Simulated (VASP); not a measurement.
# TiCu2NiS4 (I-42m) in VASP: single point with r2SCAN

Aim: the single point of TiCu2NiS4 with r2SCAN.

Everything below comes from runs of VASP 6.6.1. Logs are shortened: lines on timing, memory, paths and dates and some standing lists are left out, and cuts for length are marked.

## (1) The cell of the first run

The structure is tetragonal, space group I-42m (No. 121). Conventional cell: a = 5.224 Å, b = 5.224 Å, c = 10.447 Å, α = 90.00°, β = 90.00°, γ = 90.00°. Ni (site symmetry -42m) has 4 S at 2.36 Å within 3.1 Å. Ti (site symmetry -42m) has 4 S at 2.27 Å within 3.0 Å. Within 2.9 Å of S (site symmetry m) lie 2 Cu at 2.21 Å and 1 Ti at 2.27 Å and 1 Ni at 2.36 Å. Within 2.9 Å of Cu (site symmetry -4) lie 4 S at 2.21 Å.

## (2) Single point, r2SCAN

POSCAR

```
TiCu2NiS4
1.0
    0.0000000000      5.2244360100      0.0000000000
    5.2244360100      0.0000000000      0.0000000000
    2.6122180000      2.6122180000     -5.2233709400
Ni Ti S Cu
1 1 4 2
Direct
    0.5000000000      0.5000000000      0.0000000000
    0.0000000000      0.0000000000      0.0000000000
    0.3753000000      0.3753000000      0.7336000000
    0.6247000000      0.1089000000      0.2664000000
    0.8911000000      0.8911000000      0.7336000000
    0.1089000000      0.6247000000      0.2664000000
    0.7500000000      0.2500000000      0.5000000000
    0.2500000000      0.7500000000      0.5000000000
```

INCAR.step1

```
  PREC = Accurate
  ENCUT = 520
  ISMEAR = 1
  SIGMA = 0.0159
  LREAL = False
  LASPH = True
  NELM = 100
  NBANDS = 44
  GGA = PE
  ALGO = Normal
  EDIFF = 1E-4
  LWAVE = True
  LCHARG = False
```

INCAR.step2

```
  PREC = Accurate
  ENCUT = 520
  EDIFF = 1E-7
  ISMEAR = 1
  SIGMA = 0.0159
  LREAL = False
  LASPH = True
  NELM = 100
  ALGO = Normal
  ISIF = 2
  LWAVE = False
  LCHARG = False
  METAGGA = R2SCAN
  LMIXTAU = True
  NBANDS = 44
  ISTART = 1
```

KPOINTS

```
Automatic mesh
0
Gamma
  4 4 4
  0 0 0.5
```

Potentials or basis: VASP PAW PBE potentials, release 64 (Ni, Ti_sv, S, Cu).

Command:

```
$ cat potpaw_PBE.64/Ni/POTCAR potpaw_PBE.64/Ti_sv/POTCAR potpaw_PBE.64/S/POTCAR potpaw_PBE.64/Cu/POTCAR > POTCAR
$ cp INCAR.step1 INCAR
$ mpirun -np 1 vasp_std > vasp.out
$ cp INCAR.step2 INCAR
$ mpirun -np 1 vasp_std > vasp.out
```

OUTCAR:

```text
PREC = Accurate
   ENCUT = 520
   EDIFF = 1E-7
   ISMEAR = 1
   LREAL = False
   LASPH = True
   NELM = 100
   ISIF = 2
   METAGGA = R2SCAN
   ISTART = 1

 ion  position               nearest neighbor table
   1  0.500  0.500  0.000-   3 2.36   4 2.36   6 2.36   5 2.36
   2  0.000  0.000  0.000-   5 2.27   4 2.27   6 2.27   3 2.27
   3  0.375  0.375  0.734-   7 2.21   8 2.21   2 2.27   1 2.36
   4  0.625  0.109  0.266-   7 2.21   8 2.21   2 2.27   1 2.36
   5  0.891  0.891  0.734-   7 2.21   8 2.21   2 2.27   1 2.36
   6  0.109  0.625  0.266-   8 2.21   7 2.21   2 2.27   1 2.36
   7  0.750  0.250  0.500-   4 2.21   5 2.21   3 2.21   6 2.21
   8  0.250  0.750  0.500-   6 2.21   5 2.21   3 2.21   4 2.21

  LATTYP: Found a body centered tetragonal cell.
 ALAT       =     5.2244360100
 C/A-ratio  =     1.9995922737

  Lattice vectors:

 A1 = (  -2.6122180000,   2.6122180100,   5.2233709400)
 A2 = (   2.6122180100,  -2.6122180000,   5.2233709400)
 A3 = (   2.6122180000,   2.6122180000,  -5.2233709400)

Analysis of symmetry for initial positions (statically):
=====================================================================
 Subroutine PRICEL returns:
 Original cell was already a primitive cell.

 Routine SETGRP: Setting up the symmetry group for a
 body centered tetragonal supercell.

 Subroutine GETGRP returns: Found  8 space group operations
 (whereof  8 operations were pure point group operations)
 out of a pool of 16 trial point group operations.

The static configuration has the point symmetry D_2d.

Analysis of symmetry for dynamics (positions and initial velocities):
=====================================================================
 Subroutine PRICEL returns:
 Original cell was already a primitive cell.

 Routine SETGRP: Setting up the symmetry group for a
 body centered tetragonal supercell.

 Subroutine GETGRP returns: Found  8 space group operations
 (whereof  8 operations were pure point group operations)
 out of a pool of 16 trial point group operations.

The dynamic configuration has the point symmetry D_2d.

 Subroutine INISYM returns: Found  8 space group operations
 (whereof  8 operations are pure point group operations),
 and found     1 'primitive' translations

----------------------------------------------------------------------------------------

                                     Primitive cell

  volume of cell :     142.5705

  direct lattice vectors                    reciprocal lattice vectors
     0.000000000  5.224436010  0.000000000     0.000000000  0.191408221  0.095723625
     5.224436010  0.000000000  0.000000000     0.191408221  0.000000000  0.095723625
     2.612218000  2.612218000 -5.223370940     0.000000000  0.000000000 -0.191447250

  length of vectors
     5.224436010  5.224436010  6.397731609     0.214009624  0.214009624  0.191447250

  position of ions in fractional coordinates (direct lattice)
     0.500000000  0.500000000  0.000000000
     0.000000000  0.000000000  0.000000000
     0.375300000  0.375300000  0.733600000
     0.624700000  0.108900000  0.266400000
     0.891100000  0.891100000  0.733600000
     0.108900000  0.624700000  0.266400000
     0.750000000  0.250000000  0.500000000
     0.250000000  0.750000000  0.500000000

  ion indices of the primitive-cell ions
   primitive index   ion index
                 1           1
                 2           2
                 3           3
                 4           4
                 5           5
                 6           6
                 7           7
                 8           8

----------------------------------------------------------------------------------------

 KPOINTS: Automatic mesh

Automatic generation of k-mesh.
 Grid dimensions read from file:
 generate k-points for:    4    4    4

 Generating k-lattice:

  Cartesian coordinates                     Fractional coordinates (reciprocal lattice)
     0.000000000  0.047852055  0.023930906     0.250000000  0.000000000  0.000000000
     0.047852055  0.000000000  0.023930906     0.000000000  0.250000000  0.000000000
     0.000000000  0.000000000 -0.047861812     0.000000000  0.000000000  0.250000000

  Length of vectors
     0.053502406  0.053502406  0.047861812

  Shift w.r.t. Gamma in fractional coordinates (k-lattice)
     0.000000000  0.000000000  0.500000000

 Subroutine IBZKPT returns following result:
 ===========================================

 Found     11 irreducible k-points:

 Following reciprocal coordinates:
            Coordinates               Weight
  0.000000  0.000000  0.125000      2.000000
  0.250000  0.000000  0.125000      4.000000
  0.500000  0.000000  0.125000      8.000000
 -0.250000  0.000000  0.125000      8.000000
  0.250000  0.250000  0.125000      8.000000
  0.500000  0.250000  0.125000      8.000000
  0.500000  0.500000  0.125000      4.000000
 -0.250000  0.500000  0.125000      8.000000
 -0.250000 -0.250000  0.125000      8.000000
  0.000000  0.000000  0.375000      2.000000
 -0.250000  0.000000  0.375000      4.000000
   k-points           NKPTS =     11   k-points in BZ     NKDIM =     11   number of bands    NBANDS=     44
   number of dos      NEDOS =    301   number of ions     NIONS =      8
   total plane-waves  NPLWV =  76800
   dimension x,y,z NGX =    40 NGY =   40 NGZ =   48
   dimension x,y,z NGXF=    80 NGYF=   80 NGZF=   96
   ions per type =               1   1   4   2
   NGX,Y,Z   is equivalent  to a cutoff of  12.73, 12.73, 12.47 a.u.
   NGXF,Y,Z  is equivalent  to a cutoff of  25.46, 25.46, 24.95 a.u.
 SYSTEM =  unknown system
   PREC   = accura    normal or accurate (medium, high low for compatibility)
   ISTART =      1    job   : 0-new  1-cont  2-samecut
   ICHARG =      0    charge: 1-file 2-atom 10-const
   ISPIN  =      1    spin polarized calculation?
   LNONCOLLINEAR =      F non collinear calculations
   LSORBIT =      F    spin-orbit coupling
   LASPH  =      T    aspherical Exc in radial PAW
   ENCUT  =  520.0 eV  38.22 Ry    6.18 a.u.   9.71  9.71 11.90*2*pi/ulx,y,z
   NELM   =    100;   NELMIN=  2; NELMDL=  0     # of ELM steps
   EDIFF  = 0.1E-06   stopping-criterion for ELM
   LREAL  =      F    real-space projection
   EDIFFG = 0.1E-05   stopping-criterion for IOM
   NSW    =      0    number of steps for IOM
   IBRION =     -1    ionic relax: 0-MD 1-quasi-New 2-CG
   NFREE  =      0    steps in history (QN), initial steepest desc. (CG)
   ISIF   =      2    stress and relaxation
   ISYM   =      2    0-nonsym 1-usesym 2-fastsym
   POTIM  = 0.5000    time-step for ionic-motion
   TEBEG  =    0.0;   TEEND  =   0.0 temperature during run
   PSTRESS=    0.0 pullay stress
   NELECT =      68.0000    total number of electrons
   NUPDOWN=      -1.0000    fix difference up-down
   EMIN   =  10.00;   EMAX   =-10.00  energy-range for DOS
   EFERMI =   0.00;   METHOD = LEGACY
   ISMEAR =     1;   SIGMA  =   0.02  broadening in eV -4-tet -1-fermi 0-gaus
   EFERMI_NEDOS =   21; number of points for ismear=-14 and -15
   IALGO  =     38    algorithm
   IMIX   =      4    mixing-type and parameters
     AMIX     =   0.40;   BMIX     =  1.00
     AMIX_MAG =   1.60;   BMIX_MAG =  1.00
  volume/ion in A,a.u.               =      17.82       120.26
  Fermi-wavevector in a.u.,A,eV,Ry     =   1.279090  2.417130 22.260114  1.636072
  Thomas-Fermi vector in A             =   2.411596
   LORBIT       =      0    0 simple, 1 ext, 2 COOP (PROOUT), +10 PAW based schemes
   METAGGA = R2SCAN    functional components
   LHFCALC =     F    Hartree Fock is set to
   AEXX    =    0.0000 exact exchange contribution
   IVDW    =     0    specifies the selected vdW correction
   LEPSILON=     F    determine dielectric tensor
   LRPA    =     F    only Hartree local field effects (RPA)
 non-spin polarized calculation
 Methfessel and Paxton  Order N= 1 SIGMA  =   0.02
  energy-cutoff  :      520.00
  volume of cell :      142.57
 maximum number of plane-waves:      3860
 NGX is ok and might be reduce to    40
   NGX = 19   NGY = 19   NGZ = 23

 number of electron      68.0000009 magnetization

 Free energy of the ion-electron system (eV)
  ---------------------------------------------------
  ext. energy  EPLUGINS =         0.00000000
  ---------------------------------------------------
  free energy    TOTEN  =       -83.74641419 eV

  energy without entropy =      -83.74578972  energy(sigma->0) =      -83.74620603

 E-fermi :   5.0814     XC(G=0): -10.8066

 val. band max:        5.0801649561   @ k =   0.5000   0.5000   0.1250
 cond. band min:       5.0874848602   @ k =   0.2500   0.2500   0.1250
 fundamental gap:      0.0073199041
 Fermi energy:         5.0813906677

 k-point     1 :       0.0000    0.0000    0.1250
  band No.  band energies     occupation
      1     -54.3464      2.00000
      2     -29.6220      2.00000
      3     -29.6219      2.00000
      4     -29.5516      2.00000
      5      -9.5108      2.00000
      6      -8.1832      2.00000
[... 36 lines left out ...]
     43      11.3401      0.00000
     44      11.7202      0.00000

 k-point     2 :       0.2500    0.0000    0.1250
  band No.  band energies     occupation
      1     -54.3464      2.00000
      2     -29.6221      2.00000
      3     -29.6219      2.00000
      4     -29.5516      2.00000
      5      -9.3779      2.00000
      6      -8.2983      2.00000
[... 36 lines left out ...]
     43      11.7815      0.00000
     44      12.0009      0.00000

 k-point     3 :       0.5000    0.0000    0.1250
  band No.  band energies     occupation
      1     -54.3464      2.00000
      2     -29.6223      2.00000
      3     -29.6219      2.00000
      4     -29.5516      2.00000
      5      -8.8935      2.00000
      6      -8.7037      2.00000
[... 36 lines left out ...]
     43      11.6319      0.00000
     44      12.1155      0.00000

 k-point     4 :      -0.2500    0.0000    0.1250
  band No.  band energies     occupation
      1     -54.3464      2.00000
      2     -29.6221      2.00000
      3     -29.6219      2.00000
      4     -29.5516      2.00000
      5      -9.2262      2.00000
      6      -8.3616      2.00000
[... 36 lines left out ...]
     43      11.0698      0.00000
     44      11.2403      0.00000

 k-point     5 :       0.2500    0.2500    0.1250
  band No.  band energies     occupation
      1     -54.3464      2.00000
      2     -29.6221      2.00000
      3     -29.6221      2.00000
      4     -29.5516      2.00000
      5      -9.1830      2.00000
      6      -8.3590      2.00000
[... 36 lines left out ...]
     43      11.2952      0.00000
     44      11.4336      0.00000

 k-point     6 :       0.5000    0.2500    0.1250
  band No.  band energies     occupation
      1     -54.3464      2.00000
      2     -29.6223      2.00000
      3     -29.6221      2.00000
      4     -29.5516      2.00000
      5      -8.7481      2.00000
      6      -8.7058      2.00000
[... 36 lines left out ...]
     43      11.4399      0.00000
     44      11.9379      0.00000

 k-point     7 :       0.5000    0.5000    0.1250
  band No.  band energies     occupation
      1     -54.3464      2.00000
      2     -29.6223      2.00000
      3     -29.6223      2.00000
      4     -29.5515      2.00000
      5      -8.5602      2.00000
      6      -8.5462      2.00000
[... 36 lines left out ...]
     43      11.0768      0.00000
     44      12.3550      0.00000

 k-point     8 :      -0.2500    0.5000    0.1250
  band No.  band energies     occupation
      1     -54.3464      2.00000
      2     -29.6223      2.00000
      3     -29.6221      2.00000
      4     -29.5516      2.00000
      5      -8.8077      2.00000
      6      -8.5952      2.00000
[... 36 lines left out ...]
     43      11.3657      0.00000
     44      11.6946      0.00000

 k-point     9 :      -0.2500   -0.2500    0.1250
  band No.  band energies     occupation
      1     -54.3464      2.00000
      2     -29.6222      2.00000
      3     -29.6221      2.00000
      4     -29.5516      2.00000
      5      -8.9437      2.00000
      6      -8.4680      2.00000
[... 36 lines left out ...]
     43      10.9450      0.00000
     44      11.3863      0.00000

 k-point    10 :       0.0000    0.0000    0.3750
  band No.  band energies     occupation
      1     -54.3464      2.00000
      2     -29.6220      2.00000
      3     -29.6220      2.00000
      4     -29.5517      2.00000
      5      -9.2039      2.00000
      6      -8.5699      2.00000
[... 36 lines left out ...]
     43      10.4762      0.00000
     44      10.4934      0.00000

 k-point    11 :      -0.2500    0.0000    0.3750
  band No.  band energies     occupation
      1     -54.3464      2.00000
      2     -29.6222      2.00000
      3     -29.6219      2.00000
      4     -29.5517      2.00000
      5      -8.9474      2.00000
      6      -8.6326      2.00000
[... 36 lines left out ...]
     43      10.9678      0.00000
     44      11.3713      0.00000

------------------------ aborting loop because EDIFF is reached ----------------------------------------

  FORCE on cell =-STRESS in cart. coord.  units (eV):
  Direction    XX          YY          ZZ          XY          YZ          ZX
  --------------------------------------------------------------------------------------
  -------------------------------------------------------------------------------------
  Total        1.9284092      1.9284092      1.2286707      0.0000000      0.0000000      0.0000000
  in kB       21.6710563     21.6710563     13.8075424      0.0000000      0.0000000      0.0000000
  external PRESSURE =      19.0498850 kB  Pullay stress =       0.0000000 kB

 VOLUME and BASIS-vectors are now :
 -----------------------------------------------------------------------------
  energy-cutoff  :      520.00
  volume of cell :      142.57
      direct lattice vectors                 reciprocal lattice vectors
     0.000000000  5.224436010  0.000000000     0.000000000  0.191408221  0.095723625
     5.224436010  0.000000000  0.000000000     0.191408221  0.000000000  0.095723625
     2.612218000  2.612218000 -5.223370940     0.000000000  0.000000000 -0.191447250

 POSITION                                       TOTAL-FORCE (eV/Angst)
 -----------------------------------------------------------------------------------
      2.61222      2.61222      0.00000         0.000000     -0.000000      0.000000
      0.00000      0.00000      0.00000         0.000000     -0.000000      0.000000
      3.87705      3.87705     -3.83186         0.691755      0.691755     -0.971216
      1.26484      3.95960     -1.39151         0.691755     -0.691755      0.971216
      6.57182      6.57182     -3.83186        -0.691755     -0.691755     -0.971216
      3.95960      1.26484     -1.39151        -0.691755      0.691755      0.971216
      2.61222      5.22444     -2.61169         0.000000     -0.000000      0.000000
      5.22444      2.61222     -2.61169         0.000000     -0.000000      0.000000
 -----------------------------------------------------------------------------------
    total drift:                                0.000078      0.000078      0.000004

  FREE ENERGIE OF THE ION-ELECTRON SYSTEM (eV)
  ---------------------------------------------------
  free  energy   TOTEN  =       -83.7464141869 eV

  energy  without entropy=      -83.7457897243  energy(sigma->0) =      -83.74620603
```

Wall time 9.2 min (1 thread of Intel Xeon 8259CL, shared host); peak memory 0.34 GiB.

Results:

| Property | Result |
| --- | --- |
| Free energy | -83.7464 eV |
| Pressure | 1.9 GPa |
| Largest force | 1.379 eV/Å |
| Band gap on the k mesh | zero (bands 34 and 35 overlap by 0.17 eV) |

Forces in eV/Å, atoms in the order of the input:
```
Ni   0.000  0.000  0.000
Ti   0.000  0.000  0.000
S    0.692  0.692 -0.971
S    0.692 -0.692  0.971
S   -0.692 -0.692 -0.971
S   -0.692  0.692  0.971
Cu   0.000  0.000  0.000
Cu   0.000  0.000  0.000
```

Stress tensor (GPa, compression positive):
```
2.17 0.00 0.00
0.00 2.17 0.00
0.00 0.00 1.38
```

Levels at points of the mesh, in eV from the Fermi level:
| k point | band 31 | band 32 | band 33 | band 34 | band 35 | band 36 | band 37 | band 38 |
| --- | --- | --- | --- | --- | --- | --- | --- | --- |
| (0.00, 0.00, 0.12) | -0.95 | -0.85 | -0.19 | -0.19 | -0.06 | 1.34 | 1.85 | 2.27 |

Caveat: the PAW data sets were made with another functional, which shifts forces and pressure a little; the run has no spin polarisation. With open d or f shells a metallic result of r2SCAN can be an artefact of self-interaction; +U or a hybrid may open a gap.
